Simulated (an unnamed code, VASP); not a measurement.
# SiO2: VASP beside the unnamed code

```
CELL_PARAMETERS angstrom
4.15486 0.00000 0.00000
0.00000 4.15486 0.00000
0.00000 0.00000 2.66143
ATOMIC_POSITIONS crystal
Si 0.50000 0.50000 0.50000
Si 0.00000 0.00000 0.00000
O 0.69444 0.61068 0.86924
O 0.19444 0.80556 0.50000
O 0.30556 0.30556 0.00000
O 0.80556 0.19444 0.50000
```

Alike in both runs: task single point; functional LDA; k mesh 6 × 6 × 8; occupations gaussian, width 0.05 eV; no spin polarisation.

|  | VASP | unnamed code |
| --- | --- | --- |
| version | VASP 6.6.1 | unnamed code |
| potentials or method | VASP PAW LDA potentials, release 64 (Si, O), cutoff 600 eV | scalar-relativistic, plane waves, PAW |
| valence electrons in the cell | 32 | 32 |

VASP gave:

```
gap on the k mesh at the Fermi level (eV) : 5.09
least direct gap on the mesh (eV)         : 5.09
rms of the force components (eV/Å)        : 7.408
```

Problem. Estimate the unnamed code's values.

Solution. gap on the k mesh at the Fermi level (eV): 5.09; least direct gap on the mesh (eV): 5.09; rms of the force components (eV/Å): 7.487.

LDA's correlation is that of Perdew and Zunger in VASP and of Perdew and Wang (1992) in the unnamed code. Atom by atom the forces differ by 0.089 eV/Å (rms over components).

How long it took:

|  | VASP | unnamed code |
| --- | --- | --- |
| wall time | not given | 17 s |
| run on | 1 core | 2 threads |
| processor | Intel Xeon 8259CL | Arm Neoverse N1 |
| launch command | `mpirun -np 1 vasp_std > vasp.out` | `dft run input.yaml --threads 2 --pin off --max-ram 4096MiB --backend cpu --events-out ev --progress --plain --runs-dir out` |

Each run was timed once on a host shared with other jobs, which can slow it. A time includes anything else that the run computed. The unnamed code was a development build. These times show the scale of the cost.
